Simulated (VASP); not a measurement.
# Mg2Si3N (P3m1) in VASP: further runs

Mg2Si3N is run at these levels: PBE; tasks: relaxation of cell and atoms, single point.

Program: VASP 6.6.1. These are calculated values, not measurements. Logs are shortened: lines on timing, memory, paths and dates and some standing lists are left out, and cuts for length are marked.

## Step 1: The cell of the first run

Symmetry: P3m1, No. 156, trigonal system. Conventional cell: a = 4.889 Å, b = 4.889 Å, c = 5.002 Å, α = 90.00°, β = 90.00°, γ = 120.00°. Within 2.1 Å of Mg (site symmetry 3m) lie 3 Si at 1.60 Å. Within 2.7 Å of Mg (site symmetry 3m) lie 3 Si at 2.04 Å. Within 2.1 Å of Si (site symmetry m) lie 2 Mg at 1.60 to 2.04 Å. N (site symmetry 3m) has 5 Mg at 2.43 to 3.20 Å and 6 Si at 2.45 to 3.43 Å within 3.5 Å.

The cell was generated, and may not be a known phase.

## Step 2: Relaxation of cell and atoms, PBE

INCAR reads:

```
PREC = Accurate
ENCUT = 600
EDIFF = 1E-7
ISMEAR = 0
SIGMA = 0.2
LREAL = False
LASPH = True
NELM = 120
ALGO = Normal
ISIF = 3
LWAVE = False
LCHARG = False
GGA = PE
IBRION = 2
NSW = 36
EDIFFG = -0.08
GGA_COMPAT = False
NELMIN = 4
```

KPOINTS reads:

```
Automatic mesh
0
Gamma
  4 4 3
```

POSCAR reads:

```
Mg2Si3N
1.0
    4.8893598600      0.0000000000      0.0000000000
   -2.4446799300      4.2343098500      0.0000000000
    0.0000000000      0.0000000000      5.0018455000
Mg Si N
2 3 1
Direct
    0.3333333300      0.6666666700      0.3402468800
    0.6666666700      0.3333333300      0.5513934200
    0.5124971000      0.4875029000      0.2390020500
    0.5124971000      0.0249942100      0.2390020500
    0.9750057900      0.4875029000      0.2390020500
    0.3333333300      0.6666666700      0.8540089900
```

Potentials or basis: VASP PAW PBE potentials, release 64 (Mg, Si, N).

The run is started by

```console
> cat potpaw_PBE.64/Mg/POTCAR potpaw_PBE.64/Si/POTCAR potpaw_PBE.64/N/POTCAR > POTCAR
> mpirun -np 1 vasp_std > vasp.out
```

OUTCAR:

```text
PREC = Accurate
   ENCUT = 600
   EDIFF = 1E-7
   ISMEAR = 0
   LREAL = False
   LASPH = True
   NELM = 120
   ISIF = 3
   GGA = PE
   IBRION = 2
   NSW = 36
   EDIFFG = -0.08
   NELMIN = 4

 ion  position               nearest neighbor table
   1  0.333  0.667  0.340-   3 1.60   5 1.60   4 1.60   6 2.43   6 2.57   2 3.01   2 3.01   2 3.01

   2  0.667  0.333  0.551-   5 2.04   4 2.04   3 2.04   1 3.01   1 3.01   1 3.01
   3  0.512  0.488  0.239-   1 1.60   2 2.04   5 2.26   4 2.26   6 2.45   5 2.63   4 2.63
   4  0.512  0.025  0.239-   1 1.60   2 2.04   3 2.26   5 2.26   6 2.45   3 2.63   5 2.63
   5  0.975  0.488  0.239-   1 1.60   2 2.04   3 2.26   4 2.26   6 2.45   3 2.63   4 2.63
   6  0.333  0.667  0.854-   1 2.43   3 2.45   5 2.45   4 2.45   1 2.57

 -----------------------------------------------------------------------------
|                                                                             |
|           W    W    AA    RRRRR   N    N  II  N    N   GGGG   !!!           |
|           W    W   A  A   R    R  NN   N  II  NN   N  G    G  !!!           |
|           W    W  A    A  R    R  N N  N  II  N N  N  G       !!!           |
|           W WW W  AAAAAA  RRRRR   N  N N  II  N  N N  G  GGG   !            |
|           WW  WW  A    A  R   R   N   NN  II  N   NN  G    G                |
|           W    W  A    A  R    R  N    N  II  N    N   GGGG   !!!           |
|                                                                             |
|     The distance between some ions is very small. Please check the          |
|     nearest-neighbor list in the OUTCAR file.                               |
|     I HOPE YOU KNOW WHAT YOU ARE DOING!                                     |
|                                                                             |
 -----------------------------------------------------------------------------

  LATTYP: Found a hexagonal cell.
 ALAT       =     4.8893598600
 C/A-ratio  =     1.0230062101

  Lattice vectors:

 A1 = (   4.8893598600,   0.0000000000,   0.0000000000)
 A2 = (  -2.4446799300,   4.2343098500,   0.0000000000)
 A3 = (   0.0000000000,   0.0000000000,   5.0018455000)

Analysis of symmetry for initial positions (statically):
=====================================================================
 Subroutine PRICEL returns:
 Original cell was already a primitive cell.

 Routine SETGRP: Setting up the symmetry group for a
 hexagonal supercell.

 Subroutine GETGRP returns: Found  6 space group operations
 (whereof  6 operations were pure point group operations)
 out of a pool of 24 trial point group operations.

The static configuration has the point symmetry C_3v.

Analysis of symmetry for dynamics (positions and initial velocities):
=====================================================================
 Subroutine PRICEL returns:
 Original cell was already a primitive cell.

 Routine SETGRP: Setting up the symmetry group for a
 hexagonal supercell.

[... 96 lines left out ...]
   EDIFF  = 0.1E-06   stopping-criterion for ELM
   LREAL  =      F    real-space projection
   EDIFFG = -.8E-01   stopping-criterion for IOM
   NSW    =     36    number of steps for IOM
   IBRION =      2    ionic relax: 0-MD 1-quasi-New 2-CG
   NFREE  =      1    steps in history (QN), initial steepest desc. (CG)
   ISIF   =      3    stress and relaxation
   ISYM   =      2    0-nonsym 1-usesym 2-fastsym
   POTIM  = 0.5000    time-step for ionic-motion
   TEBEG  =    0.0;   TEEND  =   0.0 temperature during run
   PSTRESS=    0.0 pullay stress
   NELECT =      21.0000    total number of electrons
   NUPDOWN=      -1.0000    fix difference up-down
   EMIN   =  10.00;   EMAX   =-10.00  energy-range for DOS
   EFERMI =   0.00;   METHOD = LEGACY
   ISMEAR =     0;   SIGMA  =   0.20  broadening in eV -4-tet -1-fermi 0-gaus
   EFERMI_NEDOS =   21; number of points for ismear=-14 and -15
   IALGO  =     38    algorithm
   IMIX   =      4    mixing-type and parameters
     AMIX     =   0.40;   BMIX     =  1.00
     AMIX_MAG =   1.60;   BMIX_MAG =  1.00
  volume/ion in A,a.u.               =      17.26       116.47
  Fermi-wavevector in a.u.,A,eV,Ry     =   0.961818  1.817573 12.586670  0.925094
  Thomas-Fermi vector in A             =   2.091223
   LORBIT       =      0    0 simple, 1 ext, 2 COOP (PROOUT), +10 PAW based schemes
   GGA     = PE    functional components
   LHFCALC =     F    Hartree Fock is set to
   AEXX    =    0.0000 exact exchange contribution
   IVDW    =     0    specifies the selected vdW correction
   LEPSILON=     F    determine dielectric tensor
   LRPA    =     F    only Hartree local field effects (RPA)
 conjugate gradient relaxation of ions
 non-spin polarized calculation
 Gauss-broadening in eV      SIGMA  =   0.20
  energy-cutoff  :      600.00
  volume of cell :      103.55
 maximum number of plane-waves:      3466
 NGX is ok and might be reduce to    40
   NGX = 19   NGY = 19   NGZ = 19

--------------------------------------- Ionic step        1  -------------------------------------------

 number of electron      21.0000001 magnetization

 Free energy of the ion-electron system (eV)
  ---------------------------------------------------
  ext. energy  EPLUGINS =         0.00000000
  ---------------------------------------------------
  free energy    TOTEN  =         6.21025921 eV

  energy without entropy =        6.26546231  energy(sigma->0) =        6.23786076

 E-fermi :   4.9163     XC(G=0):  -8.9227

 val. band max:        4.8872923444   @ k =   0.5000   0.0000   0.3333
 cond. band min:       5.0120605480   @ k =   0.2500   0.2500   0.0000
 fundamental gap:      0.1247682036
 Fermi energy:         4.9163218320
[... 415 lines left out ...]
      1     -13.6742      2.00000
      2      -8.7376      2.00000
      3      -7.0219      2.00000
      4      -6.9726      2.00000
      5      -3.6900      2.00000
      6      -3.2411      2.00000
      7      -2.7203      2.00000
      8      -2.2527      2.00000
      9      -1.6276      1.96408
     10      -1.5121      1.79982
     11      -1.3506      1.11095
     12      -1.0060      0.02161
     13      -0.8505      0.00068
     14       0.4481      0.00000

[... ionic steps 4 to 26 ...]

--------------------------------------- Ionic step       27  -------------------------------------------

 number of electron      21.0000001 magnetization

------------------------ aborting loop because EDIFF is reached ----------------------------------------
[... 75 lines left out ...]
--------------------------------------- Ionic step       29  -------------------------------------------

 number of electron      21.0000000 magnetization

 Free energy of the ion-electron system (eV)
  ---------------------------------------------------
  ext. energy  EPLUGINS =         0.00000000
  ---------------------------------------------------
  free energy    TOTEN  =       -25.92158100 eV

  energy without entropy =      -25.88927031  energy(sigma->0) =      -25.90542566

 E-fermi :   4.0084     XC(G=0):  -8.6582

 val. band max:        3.8240427245   @ k =   0.0000   0.2500   0.3333
 cond. band min:       4.0697444540   @ k =   0.2500   0.2500   0.0000
 fundamental gap:      0.2457017295
 Fermi energy:         4.0084489920
[... 184 lines left out ...]
  FREE ENERGIE OF THE ION-ELECTRON SYSTEM (eV)
  ---------------------------------------------------
  free  energy   TOTEN  =       -25.9215809983 eV

  energy  without entropy=      -25.8892703136  energy(sigma->0) =      -25.90542566

 reached required accuracy - stopping structural energy minimisation
```

Wall time 13 min (1 thread of Intel Xeon 8481C, shared host); peak memory 0.26 GiB.

Results:

* Free energy: -25.9216 eV
* Relaxed volume: 20.45 Å³/atom
* Relaxed cell: a = 5.260 Å, b = 5.260 Å, c = 5.121 Å, α = 90.00°, β = 90.00°, γ = 120.00°
* Space group after relaxing (to 0.1 Å): P3m1 (No. 156)
* Pressure after relaxing: 0.1 GPa
* Largest force after relaxing: 0.055 eV/Å
* Band gap on the k mesh: zero (an odd number of electrons rules out a gap without spin polarisation)

Forces on the atoms (eV/Å):
```
Mg   0.000  0.000  0.010
Mg   0.000  0.000 -0.038
Si   0.009 -0.005 -0.009
Si   0.000  0.010 -0.009
Si  -0.009 -0.005 -0.009
N    0.000  0.000  0.055
```

Stress tensor (GPa, compression positive):
```
-0.02  0.00  0.00
 0.00 -0.02  0.00
 0.00  0.00  0.21
```

Final structure:
```xyz
6
Lattice="5.2599 0.0000 0.0000 -2.6299 4.5552 0.0000 0.0000 0.0000 5.1206" Properties=species:S:1:pos:R:3 pbc="T T T"
Mg    0.0000    3.0368    2.8118
Mg    2.6299    1.5184    3.1043
Si    1.4193    2.2174    0.6143
Si    2.6299    0.1205    0.6143
Si    3.8406    2.2174    0.6143
N     0.0000    3.0368    4.8512
```

Caveat: the k points lie up to 0.41 Å⁻¹ apart in the final cell, too coarse for converged energies and pressures of a metal; the volume moved by over 15 % at a fixed basis, so the end points are rough; an odd number of electrons without spin polarisation forces a metal; a magnetic or distorted state may lie lower; the relaxation stopped at a loose force limit of 0.08 eV/Å, so its end isn't a converged minimum.

## Step 3: Single point, PBE

This run uses another cell than the first one, of 17.35 Å³/atom.

INCAR reads:

```
SYSTEM = Mg2Si3N
PREC     = Accurate       ! precision mode
ENCUT    = 600            ! plane-wave cutoff, eV
EDIFF    = 1E-6           ! SCF threshold, eV
ISMEAR   = 0              ! smearing method
SIGMA    = 0.2            ! smearing width, eV
LREAL    = .FALSE.        ! projectors in reciprocal space
LASPH    = .TRUE.         ! aspherical terms in the spheres
NELM     = 120            ! most SCF steps
ALGO     = Normal         ! electronic algorithm
ISIF     = 2              ! what is computed and relaxed
LWAVE    = .FALSE.        ! write WAVECAR
LCHARG   = .FALSE.        ! write CHGCAR
GGA      = PE             ! functional
NBANDS   = 20             ! bands
GGA_COMPAT= .FALSE.
```

KPOINTS reads:

```
Automatic mesh
0
G
  5 5 3
  0 0 0
```

POSCAR reads:

```
Mg2Si3N
1.0
    3.8893141970      0.0000000000      0.0000000000
   -1.9446570985      3.3682448979      0.0000000000
    0.0000000000      0.0000000000      7.9448689761
Mg Si N
2 3 1
Direct
    0.3333333333      0.6666666667      0.6496143115
    0.3333333333      0.6666666667      0.2401646115
    0.6666666667      0.3333333333      0.3874609852
    0.6666666667      0.3333333333      0.0647057677
    0.0000000000      0.0000000000      0.9359783752
    0.0000000000      0.0000000000      0.7220759688
```

Potentials or basis: VASP PAW PBE potentials, release 64 (Mg, Si, N).

The run is started by

```console
> cat potpaw_PBE.64/Mg/POTCAR potpaw_PBE.64/Si/POTCAR potpaw_PBE.64/N/POTCAR > POTCAR
> mpirun -np 1 vasp_std > vasp.out
```

Wall time 31 s (1 thread of Intel Xeon 8481C, shared host); peak memory 0.25 GiB.

It converged, with:

```
Free energy            : -27.4243 eV
Pressure               : 0.1 GPa
Largest force          : 0.035 eV/Å
Band gap on the k mesh : zero (an odd number of electrons rules out a gap without spin polarisation)
```

Forces in eV/Å, atoms in the order of the input:
```
Mg   0.000  0.000 -0.008
Mg   0.000  0.000 -0.010
Si   0.000  0.000  0.016
Si   0.000  0.000 -0.002
Si   0.000  0.000  0.035
N    0.000  0.000 -0.031
```

Stress tensor (GPa, compression positive):
```
-0.29  0.00  0.00
 0.00 -0.29  0.00
 0.00  0.00  0.74
```

Levels at points of the mesh, in eV from the Fermi level:
```csv
k point,band 6,band 7,band 8,band 9,band 10,band 11,band 12,band 13,band 14,band 15
"(0.00, 0.00, 0.00)",-2.54,-2.54,-0.72,-0.72,0.98,1.20,1.20,2.23,2.57,2.57
```

Caveat: the k points lie up to 0.37 Å⁻¹ apart, too coarse for converged energies and pressures of a metal; an odd number of electrons without spin polarisation forces a metal; a magnetic or distorted state may lie lower.

The gap in the log of VASP goes by the Fermi energy; the results here count the filled bands.